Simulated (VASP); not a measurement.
A run of VASP 6.6.1:

INCAR

```
SYSTEM = Si31C32
ALGO = Normal ; EDIFF = 1E-7
ENCUT = 520 ; GGA = PS
ISIF = 2 ; ISMEAR = -1
ISPIN = 2 ; ISYM = 0
LASPH = .True. ; LCHARG = .False.
LORBIT = 11 ; LREAL = Auto
LWAVE = .False. ; MAGMOM = 0 0 0 0 0 0 0 0 0 0 0 0 0 0 0 0 0 0 0 0 0 0 0 0 0 0 0 0 0 0 0 0 0 0 0 0 0 0 0.25 0 0.25 0 0 0 0 0 0 0 0 0.25 0 0 0 0 0 0 0 0 0 0.25 0 0 0
NBANDS = 167 ; NELECT = 253.0
NELM = 150 ; NUPDOWN = 1.0
PREC = Accurate ; SIGMA = 0.05
```

KPOINTS

```
Automatic mesh
0
Gamma
  1 1 1
  0.25 0.25 0.25
```

POSCAR

```
Si31C32
1.0
    8.7137060000      0.0000000000      0.0000000000
    0.0000000000      8.7137060000      0.0000000000
    0.0000000000      0.0000000000      8.7137060000
Si C
31 32
Direct
    0.0000620000      0.9997010000      0.0002660000
    0.0000540000      0.9996680000      0.5005320000
    0.0000440000      0.4999710000      0.0002270000
    0.0001840000      0.4995730000      0.5001200000
    0.5003440000      0.9996710000      0.0002170000
    0.4999390000      0.9998170000      0.5001260000
    0.4999290000      0.4995400000      0.0003670000
    0.2503160000      0.2499400000      0.9998780000
    0.2514180000      0.2510440000      0.5004370000
    0.2498580000      0.7493800000      0.0007730000
    0.2515960000      0.7477740000      0.5005430000
    0.7497500000      0.2494940000      0.0007870000
    0.7481680000      0.2512230000      0.5005570000
    0.7498130000      0.7494350000      0.9997910000
    0.7501520000      0.7498020000      0.4985310000
    0.2503050000      0.9992890000      0.2505250000
    0.2498640000      0.0002460000      0.7499340000
    0.2514290000      0.4998830000      0.2516060000
    0.2515840000      0.4999410000      0.7483130000
    0.7497480000      0.0002290000      0.2500550000
    0.7498160000      0.9992120000      0.7500190000
    0.7481290000      0.4999770000      0.2518060000
    0.7501620000      0.4979900000      0.7503550000
    0.9996610000      0.2499670000      0.2505280000
    0.0006230000      0.2494900000      0.7499340000
    0.0006160000      0.7493580000      0.2500490000
    0.9995700000      0.7494500000      0.7500020000
    0.5002740000      0.2510350000      0.2516030000
    0.5003250000      0.2512620000      0.7483030000
    0.5003240000      0.7477650000      0.2517900000
    0.4983620000      0.7497740000      0.7503480000
    0.1252410000      0.1248870000      0.1254550000
    0.1245270000      0.1241400000      0.6248880000
    0.1245400000      0.6243320000      0.1246950000
    0.1247500000      0.6251740000      0.6257520000
    0.6247010000      0.1241480000      0.1246850000
    0.6255580000      0.1243920000      0.6257750000
    0.6255560000      0.6251880000      0.1249870000
    0.6390990000      0.6387210000      0.6392570000
    0.3750380000      0.3746650000      0.1251020000
    0.3661630000      0.3658160000      0.6343880000
    0.3754190000      0.8753330000      0.1247640000
    0.3748100000      0.8753080000      0.6256310000
    0.8756960000      0.3750600000      0.1247580000
    0.8756820000      0.3744310000      0.6256450000
    0.8752020000      0.8748200000      0.1252650000
    0.8757790000      0.8754050000      0.6253320000
    0.3750410000      0.1245110000      0.3752250000
    0.3754230000      0.1242200000      0.8759000000
    0.3661720000      0.6338580000      0.3663880000
    0.3748080000      0.6250490000      0.8758530000
    0.8757150000      0.1242060000      0.3756270000
    0.8751890000      0.1246750000      0.8753730000
    0.8756940000      0.6250640000      0.3749810000
    0.8757610000      0.6247730000      0.8759760000
    0.1248770000      0.3746620000      0.3752240000
    0.1245790000      0.3750510000      0.8759000000
    0.1245930000      0.8753280000      0.3756310000
    0.1250480000      0.8748110000      0.8753710000
    0.6342580000      0.3657780000      0.3663780000
    0.6254140000      0.3744490000      0.8758680000
    0.6254330000      0.8753280000      0.3749900000
    0.6251590000      0.8753800000      0.8759780000
```

Potentials or basis: VASP PAW PBE potentials, release 64 (Si, C).

Command:

```console
$ cat potpaw_PBE.64/Si/POTCAR potpaw_PBE.64/C/POTCAR > POTCAR
$ mpirun -np 1 vasp_std > vasp.out
```

Hardware: 1 thread of Oxide Virtual Turin-like Processor (shared host).

Question: How long does it take, and how much memory?

Answer: It took 2 h on 1 thread of Oxide Virtual Turin-like Processor, with other jobs on the host, peak memory 1.2 GiB. Counts: scf iterations 41, k points 4.
